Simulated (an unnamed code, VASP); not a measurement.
**Two plane-wave programs on NaAgPtC6N6**

```
Na Ag Pt C N
1.0
     0.00000    5.60010    5.60010
     5.60010    0.00000    5.60010
     5.60010    5.60010    0.00000
Na Ag Pt C N
1 1 1 6 6
Cartesian
  8.4002 8.4002 8.4002
  0.0000 0.0000 0.0000
  5.6001 5.6001 5.6001
  2.4195 5.6001 5.6001
  5.6001 5.6001 2.4195
  5.6001 8.7807 5.6001
  8.7807 5.6001 5.6001
  5.6001 5.6001 8.7807
  5.6001 2.4195 5.6001
  3.5941 5.6001 5.6001
  5.6001 5.6001 3.5941
  5.6001 7.6061 5.6001
  7.6061 5.6001 5.6001
  5.6001 5.6001 7.6061
  5.6001 3.5941 5.6001
```

Alike in both runs: functional PBE; k mesh 4 × 4 × 4; occupations gaussian, width 0.1 eV; no spin polarisation.

The unnamed code relaxed the structure, and its values are those at the end. VASP's run is a single point on that final structure, the one shown.

```csv
,VASP,unnamed code
version,VASP 6.6.1,unnamed code
potentials or method,"VASP PAW PBE potentials, release 64 (Na_sv, Ag_sv_GW, Pt_sv_GW, C, N)","scalar-relativistic, plane waves, PAW"
plane-wave cutoff (eV),1130,420
valence electrons in the cell,100,100
```

```tsv
	VASP	unnamed code	unnamed code less VASP
gap on the k mesh at the Fermi level (eV)	1.20	1.20	+0.002
least direct gap on the mesh (eV)	1.28	1.28	+0.002
pressure (GPa)	0.5	0.2	-0.26
rms of the force components (eV/Å)	0.170	0.008	-0.1614
```

One of these differences is far larger than is usual between the two programs; its cause wasn't traced. With one functional, cell and mesh, what is left measures potentials, basis and numerics.

Neither program's run includes spin-orbit coupling. Noted on VASP's run: the standard files for N, O and F lose accuracy on very short bonds.

How long it took:

|  | unnamed code | VASP |
| --- | --- | --- |
| wall time | 134 s | not given |
| run on | 1 thread | 1 core |
| processor | Arm Neoverse V2 | Intel Xeon Platinum 8259CL (Skylake/Cascade Lake) |
| launch command | `dft run input.yaml --threads 1 --pin off --max-ram 2560MiB --backend cpu --events-out ev --progress --plain --runs-dir out` | `mpirun -np 1 vasp_std > vasp.out` |

Each time is that of a single run on a host shared with other jobs, which can slow it. The unnamed code's time covers its whole relaxation, of 8 steps. The unnamed code was a development build. These times show the scale of the cost.
